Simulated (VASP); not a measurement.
SiB5C:

```
Si B C
1.0
     3.87203    0.00000    0.00000
    -1.93601    3.35327    0.00000
     0.00000    0.00000    6.11315
Si B C
1 5 1
Direct
  0.00000 0.00000 0.00000
  0.33333 0.66667 0.00000
  0.66667 0.33333 0.00000
  0.50000 0.00000 0.50000
  0.00000 0.50000 0.50000
  0.50000 0.50000 0.50000
  0.00000 0.00000 0.50000
```

The cell was generated, and may not be a known phase.

| Item | Value |
| --- | --- |
| Program | VASP 6.6.1 |
| Task | relaxation of cell and atoms |
| Functional | PBE |
| Potentials or basis | VASP PAW PBE potentials, release 64 (Si, B, C) |
| Cutoff | 600 eV |
| k mesh | 5 × 5 × 3 |
| Occupations | gaussian, width 0.2 eV |
| Spin | no spin polarisation |

At the start: pressure -29.3 GPa; volume 11.34 Å³/atom.

How do energy, volume and symmetry change on relaxing?

Over 9 steps the energy falls by 414.0 meV/atom and the volume is 9.39 Å³/atom (-17.2 %); space group P6/mmm (No. 191, to 0.1 Å) before and after.

The path:
| step | energy change (eV) | largest force (eV/Å) | pressure (GPa) | volume (Å³) |
| --- | --- | --- | --- | --- |
| 1 | 0.0000 | 0.0000 | -29.29 | 79.37 |
| 2 | -2.2141 | 0.0000 | 30.39 | 57.52 |
| 3 | -2.8686 | 0.0000 | 1.93 | 62.83 |
| 4 | -2.8688 | 0.0000 | 0.43 | 63.20 |
| 5 | -2.8819 | 0.0000 | 0.72 | 63.69 |
| 6 | -2.8946 | 0.0000 | 1.45 | 64.75 |
| 7 | -2.8950 | 0.0000 | 1.60 | 64.95 |
| 8 | -2.8957 | 0.0000 | -1.56 | 66.41 |
| 9 | -2.8983 | 0.0000 | -0.10 | 65.71 |

Final structure:
```yaml
crystal:
  lattice:
    - [3.47559, 0.00000, 0.00000]
    - [-1.73780, 3.00995, 0.00000]
    - [0.00000, 0.00000, 6.28145]
  atoms:
    - { symbol: Si, position: [0.00000, 0.00000, 0.00000] }
    - { symbol: B, position: [0.33333, 0.66667, 0.00000] }
    - { symbol: B, position: [0.66667, 0.33333, 0.00000] }
    - { symbol: B, position: [0.50000, 0.00000, 0.50000] }
    - { symbol: B, position: [0.00000, 0.50000, 0.50000] }
    - { symbol: B, position: [0.50000, 0.50000, 0.50000] }
    - { symbol: C, position: [0.00000, 0.00000, 0.50000] }
```

Caveat: the k points lie up to 0.42 Å⁻¹ apart in the final cell, too coarse for converged energies and pressures of a metal; the volume moved by over 15 % at a fixed basis, so the end points are rough; an odd number of electrons without spin polarisation forces a metal; a magnetic or distorted state may lie lower.

The PBE cell relaxation behind this (7 atoms in its input) needed 2 min of wall time on one MPI rank of Intel Xeon 8481C. The command was `mpirun -np 1 vasp_std > vasp.out`. The host was shared with other jobs, which can slow a run.
